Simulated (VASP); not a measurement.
Set up this calculation in VASP 6.6.1, as the native input.

* Task: single point
* Functional: PBE
* Potentials or basis: VASP PAW PBE potentials, release 64 (Mn_pv, Pt)
* Cutoff: 500 eV
* k mesh: 5 × 5 × 2
* Occupations: gaussian, width 0.1 eV
* Spin: collinear spin, ferromagnetic start
* Starting moments: [4.21, 0.41, 0.41] μB
* Dipole correction: no
* Further INCAR settings: ALGO = Normal; EDIFF = 1e-06; NBANDS = 28

The structure of MnPt2 lies in POSCAR:

```
MnPt2
1.0
    2.8584044518      0.0000000000      0.0000000000
   -1.4292022259      2.4754508696      0.0000000000
    0.0000000000      0.0000000000      6.5325040000
Mn Pt
1 2
Direct
    0.0000000000      0.0000000000      0.0000000000
    0.3333333333      0.6666666667      0.6837940000
    0.6666666667      0.3333333333      0.3162060000
```

The input as run:

INCAR

```
ALGO = Normal ; EDIFF = 1E-6
ENCUT = 500 ; GGA = PE
GGA_COMPAT = False ; ISIF = 2
ISMEAR = 0 ; ISPIN = 2
LASPH = True ; LCHARG = False
LMAXMIX = 4 ; LORBIT = 11
LREAL = False ; LWAVE = False
MAGMOM = 4.21 0.41 0.41 ; NBANDS = 28
NELM = 200 ; PREC = Accurate
SIGMA = 0.1
```

KPOINTS

```
k-points
0
Gamma
  5 5 2
```

Potentials or basis: VASP PAW PBE potentials, release 64 (Mn_pv, Pt).

Command:

```sh
$ cat potpaw_PBE.64/Mn_pv/POTCAR potpaw_PBE.64/Pt/POTCAR > POTCAR
$ mpirun -np 1 vasp_std > vasp.out
```

Results of the run:

```
Pressure                                              : 0.5 GPa
Largest force                                         : 0.010 eV/Å
Net moment                                            : 4.22 μB per cell
Site moments                                          : Mn +3.73; Pt +0.15 μB
Valence electrons inside the program's atomic spheres : Mn 11.54; Pt 9.23
```

Caveat: the k points lie up to 0.51 Å⁻¹ apart.

Run time: 33 s on 1 thread of Intel Xeon 8481C, with other jobs on the host, peak memory 0.19 GiB.
